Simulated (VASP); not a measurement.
The system is AlAs.

```xyz
2
Lattice="0.0000 2.8304 2.8304 2.8304 0.0000 2.8304 2.8304 2.8304 0.0000" Properties=species:S:1:pos:R:3 pbc="T T T"
As    4.2456    4.2456    4.2456
Al    0.0000    0.0000    0.0000
```

Program: VASP 6.6.1. Alike in all runs: task single point; potentials or basis VASP PAW PBE potentials, release 64 (As, Al); no spin polarisation; cell as given.

**Question.** Order these runs on this cell by their band gap on the k mesh, lowest first.
A. level PBE; k mesh 3 × 3 × 3; cutoff (eV) 500; smearing fermi-dirac 0.03 eV; dipole correction no
B. level BLYP+D4; k mesh 8 × 8 × 8; cutoff (eV) 500; smearing fermi-dirac 0.05 eV; dipole correction no
C. level AM05; k mesh 20 × 20 × 20; cutoff (eV) 480; smearing tetrahedron 0.03 eV; tolerance level standard; purpose density of states; K density 7 × 7 × 7

**Answer.** C (1.39 eV), B (1.69 eV), A (1.93 eV).

Caveats: some runs use coarse meshes; an odd mesh through Γ misses points on the zone boundary, where band edges can lie (at least some runs).

A k mesh can miss the band edges, odd and even meshes differently.

Time and hardware: 3 timed runs behind this (inputs of 2 atoms) needed 4.4 to 54 s of wall time each, on one MPI rank of various Intel Xeon processors. Of these: PBE single point, 4.4 s; BLYP+D4 single point, 36 s. Launch command: `mpirun -np 1 vasp_std > vasp.out`. This isn't a like-for-like benchmark. The hosts were shared with other jobs.
